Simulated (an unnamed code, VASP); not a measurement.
## Two plane-wave programs on LaTaO

File INCAR:

```
  ALGO = Normal
  EDIFF = 1E-6
  ENCUT = 520
  GGA = PE
  ISIF = 2
  ISMEAR = 0
  ISPIN = 2
  LASPH = True
  LCHARG = False
  LMAXMIX = 6
  LORBIT = 11
  LREAL = False
  LWAVE = False
  MAGMOM = 0 0 1 1 0 0
  NBANDS = 41
  NELM = 150
  PREC = Accurate
  SIGMA = 0.1
```

The input KPOINTS:

```
k-points
0
Gamma
  4 4 2
```

Contents of POSCAR:

```
LaTaO
1.0
    4.4256873337      0.0000000000      0.0000000000
    0.0000000000      4.4256873337      0.0000000000
    0.0000000000      0.0000000000      8.6242193502
La Ta O
2 2 2
Direct
    0.0000000000      0.5000000000      0.0000000000
    0.5000000000      0.0000000000      0.0000000000
    0.0000000000      0.0000000000      0.6289616237
    0.0000000000      0.0000000000      0.3710383763
    0.0000000000      0.0000000000      0.1440656128
    0.0000000000      0.0000000000      0.8559343872
```

Input for the unnamed code:

```yaml
crystal:
  lattice:
    - [4.4256873337, 0.0, 0.0]
    - [0.0, 4.4256873337, 0.0]
    - [0.0, 0.0, 8.6242193502]
  atoms:
    - { symbol: La, position: [0.0, 0.5, 0.0] }
    - { symbol: La, position: [0.5, 0.0, 0.0] }
    - { symbol: Ta, position: [0.0, 0.0, 0.6289616237], spin: 1.0 }
    - { symbol: Ta, position: [0.0, 0.0, 0.3710383763], spin: 1.0 }
    - { symbol: O, position: [0.0, 0.0, 0.1440656128] }
    - { symbol: O, position: [0.0, 0.0, 0.8559343872] }
basis:
  ecutwfc: 420
kpoints:
  mp_grid: { grid: [4, 4, 2] }
hamiltonian:
  xc: pbe
scf:
  occupations: { method: gaussian, width: 0.1 }
  lower_state_search: "off"
output:
  forces: true
  stress: true
  eigenvalues: true
  populations: true
magnetization:
  spin_polarized: true
```

Alike in both runs: task single point; functional PBE; k mesh 4 × 4 × 2; occupations gaussian, width 0.1 eV; collinear spin.

|  | VASP | unnamed code |
| --- | --- | --- |
| version | VASP 6.6.1 | unnamed code |
| potentials or method | VASP PAW PBE potentials, release 64 (La, Ta_pv, O) | scalar-relativistic, plane waves, PAW |
| plane-wave cutoff (eV) | 520 | 420 |
| valence electrons in the cell | 56 | 60 |

The unnamed code gave:

| Quantity | Value |
| --- | --- |
| gap on the k mesh at the Fermi level (eV) | none |
| pressure (GPa) | 0.0 |
| traceless stress, the component that is largest in VASP (GPa) | -0.15 |
| rms of the force components (eV/Å) | 0.063 |
| net moment per atom (μB) | 0.00 |

Task: Which values does VASP return?

Result: gap on the k mesh at the Fermi level (eV): none; pressure (GPa): 0.2; traceless stress, the component that is largest in VASP (GPa): 0.30; rms of the force components (eV/Å): 0.064; net moment per atom (μB): 0.00.

Atom by atom the forces differ by 0.040 eV/Å (rms over components). A gap of «none» marks a metal or a gap that the smearing closes. The functional is the same, so the differences come from potentials, cutoffs and numerics. VASP's potentials hold 56 valence electrons a cell and the unnamed code's 60, so a difference there can come from the potentials and not from the codes. The unnamed code's warnings: seeded moment not kept.

The k mesh is coarse, so the values compare programs but aren't converged. Neither program's run includes spin-orbit coupling.

How long it took:

- unnamed code: 20 s of wall time on 1 thread of an Arm Neoverse V2, started by `dft run input.yaml --threads 1 --pin off --max-ram 2560MiB --backend cpu --events-out ev --progress --plain --runs-dir out`.

Each run was timed once on a shared host, so it is rough. A time includes anything else that the run computed. The unnamed code was a development build.
